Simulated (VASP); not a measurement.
The system is Li2O.

```
CELL_PARAMETERS angstrom
0.00000 2.28637 2.28637
2.28637 0.00000 2.28637
2.28637 2.28637 0.00000
ATOMIC_POSITIONS crystal
Li 0.25000 0.25000 0.25000
Li 0.75000 0.75000 0.75000
O 0.00000 0.00000 0.00000
```

Base run:

```yaml
Program: VASP 6.6.1
Functional: r2SCAN
Dispersion: D3(BJ)
Potentials_or_basis: VASP PAW PBE potentials, release 64 (Li_sv, O)
Cutoff: 830 eV
k_mesh: 6 × 6 × 6
Occupations: gaussian, width 0.01 eV
Spin: no spin polarisation
```

Its results: band gap on the k mesh 5.73 eV (least direct gap 6.35 eV); pressure -2.4 GPa.

Question: The run is repeated on the same cell with these changes: dispersion from D3(BJ) to rVV10. What comes out?

Answer: Band gap on the k mesh 5.67 eV (least direct gap 6.29 eV); pressure -0.4 GPa.

Caveats: the PAW data sets were made with another functional, which shifts forces and pressure a little.

A k mesh can miss the band edges.

Run times: of two timed runs behind this (inputs of 3 atoms), the shorter took 29 s of wall time and the longer 48 s, on one MPI rank of AMD EPYC 9R45 (Zen 5). Among them: r2SCAN+D3(BJ) single point, 29 s. The hosts were shared with other jobs, which can slow a run.
